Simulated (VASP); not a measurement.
# Al3Cl (Pm-3m) in VASP: a series of runs

Runs on Al3Cl. Level: PBE. Tasks: relaxation of cell and atoms.

All numbers are computed with VASP 6.6.1; they aren't measurements. Logs are shortened: lines on timing, memory, paths and dates and some standing lists are left out, and cuts for length are marked.

## (1) The cell of the first run

Symmetry: Pm-3m, No. 221, cubic system. The conventional cell has a = 4.250 Å, b = 4.250 Å, c = 4.250 Å, α = 90.00°, β = 90.00°, γ = 90.00°. Within 2.8 Å of Al (site symmetry 4/mmm) lie 2 Cl at 2.13 Å. Cl (site symmetry m-3m) has 6 Al at 2.13 Å within 2.8 Å.

The cell was generated, and may not be a known phase.

## (2) Relaxation of cell and atoms, PBE

Input file INCAR:

```
SYSTEM = Al3Cl
PREC     = Accurate       ! precision mode
ENCUT    = 500            ! plane-wave cutoff, eV
EDIFF    = 1E-7           ! SCF threshold, eV
ISMEAR   = 0              ! smearing method
SIGMA    = 0.2            ! smearing width, eV
LREAL    = .FALSE.        ! projectors in reciprocal space
LASPH    = .TRUE.         ! aspherical terms in the spheres
NELM     = 120            ! most SCF steps
ALGO     = Normal         ! electronic algorithm
ISIF     = 3              ! what is computed and relaxed
LWAVE    = .FALSE.        ! write WAVECAR
LCHARG   = .FALSE.        ! write CHGCAR
GGA      = PE             ! functional
IBRION   = 2              ! ionic algorithm
NSW      = 36             ! ionic steps
EDIFFG   = -0.08          ! ionic threshold
GGA_COMPAT= .FALSE.      
NELMIN   = 4
```

Input file KPOINTS:

```
regular mesh
0
G
  5 5 5
  0 0 0
```

Input file POSCAR:

```
Al3Cl
1.0
    4.2502915800      0.0000000000      0.0000000000
    0.0000000000      4.2502915800      0.0000000000
    0.0000000000      0.0000000000      4.2502915800
Al Cl
3 1
Direct
    0.0000000000      0.5000000000      0.5000000000
    0.5000000000      0.0000000000      0.5000000000
    0.5000000000      0.5000000000      0.0000000000
    0.5000000000      0.5000000000      0.5000000000
```

Potentials or basis: VASP PAW PBE potentials, release 64 (Al, Cl).

Command:

```bash
$ cat potpaw_PBE.64/Al/POTCAR potpaw_PBE.64/Cl/POTCAR > POTCAR
$ mpirun -np 1 vasp_std > vasp.out
```

OUTCAR:

```text
SYSTEM = Al3Cl
   PREC = Accurate
   ENCUT = 500
   EDIFF = 1E-7
   ISMEAR = 0
   LREAL = .FALSE.
   LASPH = .TRUE.
   NELM = 120
   ISIF = 3
   GGA = PE
   IBRION = 2
   NSW = 36
   EDIFFG = -0.08
   NELMIN = 4

 ion  position               nearest neighbor table
   1  0.000  0.500  0.500-   4 2.13   4 2.13   2 3.01   3 3.01   2 3.01   2 3.01   3 3.01   3 3.01
                             3 3.01   2 3.01
   2  0.500  0.000  0.500-   4 2.13   4 2.13   1 3.01   3 3.01   1 3.01   3 3.01   3 3.01   3 3.01
                             1 3.01   1 3.01
   3  0.500  0.500  0.000-   4 2.13   4 2.13   1 3.01   1 3.01   2 3.01   2 3.01   2 3.01   2 3.01
                             1 3.01   1 3.01
   4  0.500  0.500  0.500-   1 2.13   2 2.13   3 2.13   3 2.13   2 2.13   1 2.13

  LATTYP: Found a simple cubic cell.
 ALAT       =     4.2502915800

  Lattice vectors:

 A1 = (   4.2502915800,   0.0000000000,   0.0000000000)
 A2 = (   0.0000000000,   4.2502915800,   0.0000000000)
 A3 = (   0.0000000000,   0.0000000000,   4.2502915800)

Analysis of symmetry for initial positions (statically):
=====================================================================
 Subroutine PRICEL returns:
 Original cell was already a primitive cell.

 Routine SETGRP: Setting up the symmetry group for a
 simple cubic supercell.

 Subroutine GETGRP returns: Found 48 space group operations
 (whereof 48 operations were pure point group operations)
 out of a pool of 48 trial point group operations.

The static configuration has the point symmetry O_h .

Analysis of symmetry for dynamics (positions and initial velocities):
=====================================================================
 Subroutine PRICEL returns:
 Original cell was already a primitive cell.

 Routine SETGRP: Setting up the symmetry group for a
 simple cubic supercell.

 Subroutine GETGRP returns: Found 48 space group operations
 (whereof 48 operations were pure point group operations)
 out of a pool of 48 trial point group operations.

The dynamic configuration has the point symmetry O_h .

 Subroutine INISYM returns: Found 48 space group operations
 (whereof 48 operations are pure point group operations),
 and found     1 'primitive' translations

----------------------------------------------------------------------------------------

                                     Primitive cell

  volume of cell :      76.7814

  direct lattice vectors                    reciprocal lattice vectors
     4.250291580  0.000000000  0.000000000     0.235277976  0.000000000  0.000000000
     0.000000000  4.250291580  0.000000000     0.000000000  0.235277976  0.000000000
[... 68 lines left out ...]
   ISPIN  =      1    spin polarized calculation?
   LNONCOLLINEAR =      F non collinear calculations
   LSORBIT =      F    spin-orbit coupling
   LASPH  =      T    aspherical Exc in radial PAW
   ENCUT  =  500.0 eV  36.75 Ry    6.06 a.u.   7.75  7.75  7.75*2*pi/ulx,y,z
   NELM   =    120;   NELMIN=  4; NELMDL= -5     # of ELM steps
   EDIFF  = 0.1E-06   stopping-criterion for ELM
   LREAL  =      F    real-space projection
   EDIFFG = -.8E-01   stopping-criterion for IOM
   NSW    =     36    number of steps for IOM
   IBRION =      2    ionic relax: 0-MD 1-quasi-New 2-CG
   NFREE  =      1    steps in history (QN), initial steepest desc. (CG)
   ISIF   =      3    stress and relaxation
   ISYM   =      2    0-nonsym 1-usesym 2-fastsym
   POTIM  = 0.5000    time-step for ionic-motion
   TEBEG  =    0.0;   TEEND  =   0.0 temperature during run
   PSTRESS=    0.0 pullay stress
   NELECT =      16.0000    total number of electrons
   NUPDOWN=      -1.0000    fix difference up-down
   EMIN   =  10.00;   EMAX   =-10.00  energy-range for DOS
   EFERMI =   0.00;   METHOD = LEGACY
   ISMEAR =     0;   SIGMA  =   0.20  broadening in eV -4-tet -1-fermi 0-gaus
   EFERMI_NEDOS =   21; number of points for ismear=-14 and -15
   IALGO  =     38    algorithm
   IMIX   =      4    mixing-type and parameters
     AMIX     =   0.40;   BMIX     =  1.00
     AMIX_MAG =   1.60;   BMIX_MAG =  1.00
  volume/ion in A,a.u.               =      19.20       129.54
  Fermi-wavevector in a.u.,A,eV,Ry     =   0.970576  1.834122 12.816923  0.942017
  Thomas-Fermi vector in A             =   2.100722
   LORBIT       =      0    0 simple, 1 ext, 2 COOP (PROOUT), +10 PAW based schemes
   GGA     = PE    functional components
   LHFCALC =     F    Hartree Fock is set to
   AEXX    =    0.0000 exact exchange contribution
   IVDW    =     0    specifies the selected vdW correction
   LEPSILON=     F    determine dielectric tensor
   LRPA    =     F    only Hartree local field effects (RPA)
 conjugate gradient relaxation of ions
 non-spin polarized calculation
 Gauss-broadening in eV      SIGMA  =   0.20
  energy-cutoff  :      500.00
  volume of cell :       76.78
 maximum number of plane-waves:      1961
 NGX is ok and might be reduce to    32

--------------------------------------- Ionic step        1  -------------------------------------------

 number of electron      15.9999997 magnetization

 Free energy of the ion-electron system (eV)
  ---------------------------------------------------
  ext. energy  EPLUGINS =         0.00000000
  ---------------------------------------------------
  free energy    TOTEN  =        -5.00317696 eV

  energy without entropy =       -4.94717089  energy(sigma->0) =       -4.97517392

 E-fermi :   6.3777     XC(G=0):  -9.4205

 val. band max:        6.3751770278   @ k =   0.4000   0.2000   0.2000
 cond. band min:       6.4289076037   @ k =   0.4000   0.0000   0.0000
 fundamental gap:      0.0537305759
 Fermi energy:         6.3776617554

 k-point     1 :       0.0000    0.0000    0.0000
  band No.  band energies     occupation
      1     -15.3761      2.00000
      2      -4.0282      2.00000
      3      -4.0282      2.00000
      4      -4.0282      2.00000
      5       0.5119      2.00000
      6       3.9502      2.00000
      7       3.9502      2.00000
      8       8.7672      0.00000
      9       8.7672      0.00000
     10       8.7672      0.00000
     11       9.1900      0.00000
     12       9.1900      0.00000
[... 284 lines left out ...]
--------------------------------------- Ionic step        5  -------------------------------------------

 number of electron      15.9999994 magnetization

 Free energy of the ion-electron system (eV)
  ---------------------------------------------------
  ext. energy  EPLUGINS =         0.00000000
  ---------------------------------------------------
  free energy    TOTEN  =        -9.24566151 eV

  energy without entropy =       -9.14942318  energy(sigma->0) =       -9.19754235

 E-fermi :   1.3206     XC(G=0):  -6.8329

 val. band max:        1.2852336679   @ k =   0.4000   0.2000   0.2000
 cond. band min:       1.3407700285   @ k =   0.4000   0.4000   0.2000
 fundamental gap:      0.0555363606
 Fermi energy:         1.3205546264

 k-point     1 :       0.0000    0.0000    0.0000
  band No.  band energies     occupation
      1     -15.9985      2.00000
      2      -4.9344      2.00000
      3      -4.9344      2.00000
      4      -4.9344      2.00000
      5      -3.6381      2.00000
      6      -1.6740      2.00000
      7      -1.6740      2.00000
      8       2.6378      0.00000
      9       2.6378      0.00000
     10       2.6378      0.00000
     11       4.0383      0.00000
     12       4.0383      0.00000
[... 164 lines left out ...]
  FREE ENERGIE OF THE ION-ELECTRON SYSTEM (eV)
  ---------------------------------------------------
  free  energy   TOTEN  =        -9.2456615130 eV

  energy  without entropy=       -9.1494231792  energy(sigma->0) =       -9.19754235

 reached required accuracy - stopping structural energy minimisation
```

Wall time 35 s (1 thread of Intel Xeon 8481C, shared host); peak memory 0.17 GiB.

What came out:

| Property | Result |
| --- | --- |
| Free energy | -9.2457 eV |
| Relaxed volume | 40.08 Å³/atom |
| Relaxed cell | a = 5.432 Å, b = 5.432 Å, c = 5.432 Å, α = 90.00°, β = 90.00°, γ = 90.00° |
| Space group after relaxing (to 0.1 Å) | Pm-3m (No. 221) |
| Energy gained by relaxing | 1060.6 meV/atom |
| Ionic steps | 5 |
| Pressure after relaxing | -0.1 GPa |
| Band gap on the k mesh | zero (bands 8 and 9 overlap by 2.01 eV) |

Step by step:
| step | energy change (eV) | largest force (eV/Å) | pressure (GPa) | volume (Å³) |
| --- | --- | --- | --- | --- |
| 1 | 0.0000 | 0.0000 | 31.09 | 76.78 |
| 2 | -3.9023 | 0.0000 | 3.83 | 126.05 |
| 3 | -4.1554 | 0.0000 | 1.67 | 141.23 |
| 4 | -4.1915 | 0.0000 | -0.98 | 175.15 |
| 5 | -4.2425 | 0.0000 | -0.07 | 160.31 |

Final structure:
```
Al Cl
1.0
     5.43235    0.00000    0.00000
     0.00000    5.43235    0.00000
     0.00000    0.00000    5.43235
Al Cl
3 1
Direct
  0.00000 0.50000 0.50000
  0.50000 0.00000 0.50000
  0.50000 0.50000 0.00000
  0.50000 0.50000 0.50000
```

Caveat: the volume moved by over 15 % at a fixed basis, so the end points are rough.

## (3) Relaxation of cell and atoms, PBE

This run uses another cell than the first one, of 18.00 Å³/atom.

Input file INCAR:

```
SYSTEM = Al3Cl
  ALGO = Normal
  EDIFF = 1E-7
  EDIFFG = -0.08
  ENCUT = 500
  GGA = PE
  GGA_COMPAT = .FALSE.
  IBRION = 2
  ISIF = 3
  ISMEAR = 0
  LASPH = .TRUE.
  LCHARG = .FALSE.
  LREAL = .FALSE.
  LWAVE = .FALSE.
  NELM = 120
  NELMIN = 4
  NSW = 36
  PREC = Accurate
  SIGMA = 0.2
```

Input file KPOINTS:

```
k-points
0
G
  5 5 5
  0 0 0
```

Input file POSCAR:

```
Al3Cl
1.0
    4.1600000000      0.0000000000      0.0000000000
    0.0000000000      4.1600000000      0.0000000000
    0.0000000000      0.0000000000      4.1600000000
Al Cl
3 1
Direct
    0.0000000000      0.5000000000      0.5000000000
    0.5000000000      0.0000000000      0.5000000000
    0.5000000000      0.5000000000      0.0000000000
    0.0000000000      0.0000000000      0.0000000000
```

Potentials or basis: VASP PAW PBE potentials, release 64 (Al, Cl).

Command:

```bash
$ cat potpaw_PBE.64/Al/POTCAR potpaw_PBE.64/Cl/POTCAR > POTCAR
$ mpirun -np 1 vasp_std > vasp.out
```

It took 19 s on 1 thread of Intel Xeon 8481C, shared host; peak memory 0.16 GiB.

It converged, with:

- Free energy: -12.0183 eV
- Relaxed volume: 20.54 Å³/atom
- Relaxed cell: a = 4.348 Å, b = 4.348 Å, c = 4.348 Å, α = 90.00°, β = 90.00°, γ = 90.00°
- Space group after relaxing (to 0.1 Å): Pm-3m (No. 221)
- Energy gained by relaxing: 46.7 meV/atom
- Ionic steps: 3
- Pressure after relaxing: -0.1 GPa
- Band gap on the k mesh: zero (bands 8 and 9 overlap by 0.76 eV)

Step by step:
```tsv
step	energy change (eV)	largest force (eV/Å)	pressure (GPa)	volume (Å³)
1	0.0000	0.0000	6.79	71.99
2	-0.1824	0.0000	0.87	80.23
3	-0.1869	0.0000	-0.11	82.18
```

Final structure:
```cif
data_structure
_symmetry_space_group_name_H-M 'P 1'
_symmetry_Int_Tables_number 1
_cell_length_a 4.3476
_cell_length_b 4.3476
_cell_length_c 4.3476
_cell_angle_alpha 90.000
_cell_angle_beta 90.000
_cell_angle_gamma 90.000
_cell_volume 82.18
loop_
_atom_site_label
_atom_site_type_symbol
_atom_site_fract_x
_atom_site_fract_y
_atom_site_fract_z
_atom_site_occupancy
Al1 Al 0.00000 0.50000 0.50000 1
Al2 Al 0.50000 0.00000 0.50000 1
Al3 Al 0.50000 0.50000 0.00000 1
Cl1 Cl 0.00000 0.00000 0.00000 1
```

Levels at points of the mesh, in eV from the Fermi level:
```tsv
k point	band 5	band 6	band 7	band 8	band 9	band 10	band 11	band 12
(0.00, 0.00, 0.00)	-5.36	-1.53	-1.53	0.39	0.39	0.39	3.79	4.80
```

The gap in the log of VASP goes by the Fermi energy; the results here count the filled bands.